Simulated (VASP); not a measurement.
# TeWSe in VASP: single point with PBEsol+D3(BJ)

Aim: the single point of TeWSe with PBEsol+D3(BJ).

All numbers are computed with VASP 6.6.1; they aren't measurements. Logs are shortened: lines on timing, memory, paths and dates and some standing lists are left out, and cuts for length are marked.

## Step 1: The cell of the first run

The cell holds a slab with vacuum, 3 atoms: a = 3.350 Å, b = 3.350 Å, c = 21.680 Å, α = 90.00°, β = 90.00°, γ = 120.00°.

## Step 2: Single point, PBEsol+D3(BJ)

The input, INCAR:

```
SYSTEM = TeWSe
PREC = Accurate
ENCUT = 400
EDIFF = 1E-6
ISMEAR = 0
SIGMA = 0.04
LREAL = .FALSE.
LASPH = .TRUE.
NELM = 120
ALGO = Normal
ISIF = 2
LWAVE = .FALSE.
LCHARG = .FALSE.
LDIPOL = .TRUE.
IDIPOL = 3
DIPOL = 0.5 0.5 0.415
GGA = PS
IVDW = 12
NBANDS = 20
GGA_COMPAT = .FALSE.
NELMDL = -8
```

The input, KPOINTS:

```
Automatic mesh
0
G
  12 12 1
  0 0 0
```

The input, POSCAR:

```
TeWSe
1.0
    3.3499583702      0.0000000000      0.0000000000
   -1.6749791851      2.9011490502      0.0000000000
    0.0000000000      0.0000000000     21.6800000000
Se W Te
1 1 1
Direct
    0.6666666667      0.3333333333      0.3364786727
    0.3333333333      0.6666666667      0.4114906436
    0.6666666667      0.3333333333      0.4980418708
```

Potentials or basis: VASP PAW PBE potentials, release 64 (Se, W_sv, Te).

Started as:

```bash
$ cat potpaw_PBE.64/Se/POTCAR potpaw_PBE.64/W_sv/POTCAR potpaw_PBE.64/Te/POTCAR > POTCAR
$ mpirun -np 1 vasp_std > vasp.out
```

OUTCAR:

```text
SYSTEM = TeWSe
   PREC = Accurate
   ENCUT = 400
   EDIFF = 1E-6
   ISMEAR = 0
   LREAL = .FALSE.
   LASPH = .TRUE.
   NELM = 120
   ISIF = 2
   GGA = PS
   IVDW = 12
   NELMDL = -8
 IVDW          = 12

 ion  position               nearest neighbor table
   1  0.667  0.333  0.336-   2 2.53   2 2.53   2 2.53
   2  0.333  0.667  0.411-   1 2.53   1 2.53   1 2.53   3 2.69   3 2.69   3 2.69
   3  0.667  0.333  0.498-   2 2.69   2 2.69   2 2.69

  LATTYP: Found a hexagonal cell.
 ALAT       =     3.3499583702
 C/A-ratio  =     6.4717222139

  Lattice vectors:

 A1 = (   3.3499583702,   0.0000000000,   0.0000000000)
 A2 = (  -1.6749791851,   2.9011490502,   0.0000000000)
 A3 = (   0.0000000000,   0.0000000000,  21.6800000000)

Analysis of symmetry for initial positions (statically):
=====================================================================
 Subroutine PRICEL returns:
 Original cell was already a primitive cell.

 Routine SETGRP: Setting up the symmetry group for a
 hexagonal supercell.

 Subroutine GETGRP returns: Found  6 space group operations
 (whereof  6 operations were pure point group operations)
 out of a pool of 24 trial point group operations.

The static configuration has the point symmetry C_3v.

Analysis of symmetry for dynamics (positions and initial velocities):
=====================================================================
 Subroutine PRICEL returns:
 Original cell was already a primitive cell.

 Routine SETGRP: Setting up the symmetry group for a
 hexagonal supercell.

 Subroutine GETGRP returns: Found  6 space group operations
 (whereof  6 operations were pure point group operations)
 out of a pool of 24 trial point group operations.

The dynamic configuration has the point symmetry C_3v.

 Subroutine INISYM returns: Found  6 space group operations
 (whereof  6 operations are pure point group operations),
 and found     1 'primitive' translations

----------------------------------------------------------------------------------------

                                     Primitive cell

  volume of cell :     210.7020

  direct lattice vectors                    reciprocal lattice vectors
     3.349958370  0.000000000  0.000000000     0.298511172  0.172345506  0.000000000
    -1.674979185  2.901149050  0.000000000     0.000000000  0.344691011  0.000000000
     0.000000000  0.000000000 21.680000000     0.000000000  0.000000000  0.046125461

  length of vectors
     3.349958370  3.349958370 21.680000000     0.344691011  0.344691011  0.046125461

  position of ions in fractional coordinates (direct lattice)
     0.666666667  0.333333333  0.336478673
[... 81 lines left out ...]
   ISYM   =      2    0-nonsym 1-usesym 2-fastsym
   POTIM  = 0.5000    time-step for ionic-motion
   TEBEG  =    0.0;   TEEND  =   0.0 temperature during run
   PSTRESS=    0.0 pullay stress
   NELECT =      26.0000    total number of electrons
   NUPDOWN=      -1.0000    fix difference up-down
   EMIN   =  10.00;   EMAX   =-10.00  energy-range for DOS
   EFERMI =   0.00;   METHOD = LEGACY
   ISMEAR =     0;   SIGMA  =   0.04  broadening in eV -4-tet -1-fermi 0-gaus
   EFERMI_NEDOS =   21; number of points for ismear=-14 and -15
   IALGO  =     38    algorithm
   IMIX   =      4    mixing-type and parameters
     AMIX     =   0.40;   BMIX     =  1.00
     AMIX_MAG =   1.60;   BMIX_MAG =  1.00
  volume/ion in A,a.u.               =      70.23       473.96
  Fermi-wavevector in a.u.,A,eV,Ry     =   0.815035  1.540193  9.038111  0.664282
  Thomas-Fermi vector in A             =   1.925050
   LORBIT       =      0    0 simple, 1 ext, 2 COOP (PROOUT), +10 PAW based schemes
   GGA     = PS    functional components
   LHFCALC =     F    Hartree Fock is set to
   AEXX    =    0.0000 exact exchange contribution
   IVDW    =    12    specifies the selected vdW correction
   LEPSILON=     F    determine dielectric tensor
   LRPA    =     F    only Hartree local field effects (RPA)
 non-spin polarized calculation
 Gauss-broadening in eV      SIGMA  =   0.04
  energy-cutoff  :      400.00
  volume of cell :      210.70
 maximum number of plane-waves:      3887
 NGX is ok and might be reduce to    24
   NGX = 11   NGY = 11   NGZ = 71

 number of electron      26.0000001 magnetization

 dipolmoment           0.000000      0.000000     -0.036364 electrons x Angstroem

 Free energy of the ion-electron system (eV)
  ---------------------------------------------------
  ext. energy  EPLUGINS =         0.00000000
  ---------------------------------------------------
  free energy    TOTEN  =       -22.03991090 eV

  energy without entropy =      -22.03991090  energy(sigma->0) =      -22.03991090

 E-fermi :  -0.8271     XC(G=0):  -3.9037

 val. band max:       -1.1790849621   @ k =   0.3333   0.3333   0.0000
 cond. band min:       0.3257726639   @ k =   0.1667   0.1667   0.0000
 fundamental gap:      1.5048576260
 Fermi energy:        -0.8271214873

 k-point     1 :       0.0000    0.0000    0.0000
  band No.  band energies     occupation
      1     -74.9545      2.00000
      2     -39.2349      2.00000
      3     -39.0892      2.00000
      4     -39.0892      2.00000
      5     -15.4373      2.00000
      6     -13.9690      2.00000
[... 426 lines left out ...]
     19       4.7989      0.00000
     20       7.0221      0.00000

------------------------ aborting loop because EDIFF is reached ----------------------------------------

 vacuum level on the upper side and lower side of the slab       (xc-potential included)        -0.338         0.320

 Edisp (eV)   -0.97926

 E8    (eV) :    -0.6948

  FORCE on cell =-STRESS in cart. coord.  units (eV):
  Direction    XX          YY          ZZ          XY          YZ          ZX
  --------------------------------------------------------------------------------------
  -------------------------------------------------------------------------------------
  Total      -0.03134    -0.03134     0.16620     0.00000     0.00000     0.00000
  in kB      -0.23827    -0.23827     1.26377     0.00000     0.00000     0.00000
  external pressure =        0.26 kB  Pullay stress =        0.00 kB

 VOLUME and BASIS-vectors are now :
 -----------------------------------------------------------------------------
  energy-cutoff  :      400.00
  volume of cell :      210.70
      direct lattice vectors                 reciprocal lattice vectors
     3.349958370  0.000000000  0.000000000     0.298511172  0.172345506  0.000000000
    -1.674979185  2.901149050  0.000000000     0.000000000  0.344691011  0.000000000
     0.000000000  0.000000000 21.680000000     0.000000000  0.000000000  0.046125461

 POSITION                                       TOTAL-FORCE (eV/Angst)
 -----------------------------------------------------------------------------------
      1.67498      0.96705      7.29486         0.000000      0.000000     -0.062712
     -0.00000      1.93410      8.92112        -0.000000      0.000000      0.012542
      1.67498      0.96705     10.79755         0.000000     -0.000000      0.050170
 -----------------------------------------------------------------------------------
    total drift:                                0.000000     -0.000000     -0.000015

  FREE ENERGIE OF THE ION-ELECTRON SYSTEM (eV)
  ---------------------------------------------------
  free  energy   TOTEN  =       -23.0191712423 eV

  energy  without entropy=      -23.0191712423  energy(sigma->0) =      -23.01917124

 vacuum level on the upper side and lower side of the slab         3.322         3.988
```

stdout:

```text
POSCAR found type information on POSCAR SeW Te
 POSCAR found :  3 types and       3 ions
 scaLAPACK will be used
 -----------------------------------------------------------------------------
|                                                                             |
|                                                                             |
|     You enforced a specific xc type in the INCAR file but a different       |
|     I HOPE YOU KNOW WHAT YOU ARE DOING!                                     |
|                                                                             |
 -----------------------------------------------------------------------------

 LDA part: xc-table for (Slater+PW92), standard interpolation
 POSCAR, INCAR and KPOINTS ok, starting setup
 FFT: planning ... GRIDC
 FFT: planning ... GRID_SOFT
 FFT: planning ... GRID
 WAVECAR not read
 entering main loop
```

It took 1.9 min on 1 thread of Intel Xeon Platinum 8259CL at 2.50GHz (Skylake/Cascade Lake), shared host; peak memory 0.3 GiB.

What came out:

```yaml
Free_energy: -23.0192 eV
Largest_force: 0.063 eV/Å
Band_gap_on_the_k_mesh: 1.50 eV (least direct gap 1.61 eV)
Dispersion_energy_per_atom: -0.326 eV
```

Forces on the atoms (eV/Å):
```
Se   0.000  0.000 -0.063
W    0.000  0.000  0.013
Te   0.000  0.000  0.050
```

Caveat: the PAW data sets were made with another functional, which shifts forces and pressure a little; spin-orbit coupling is left out, which moves the levels of the heavy elements.
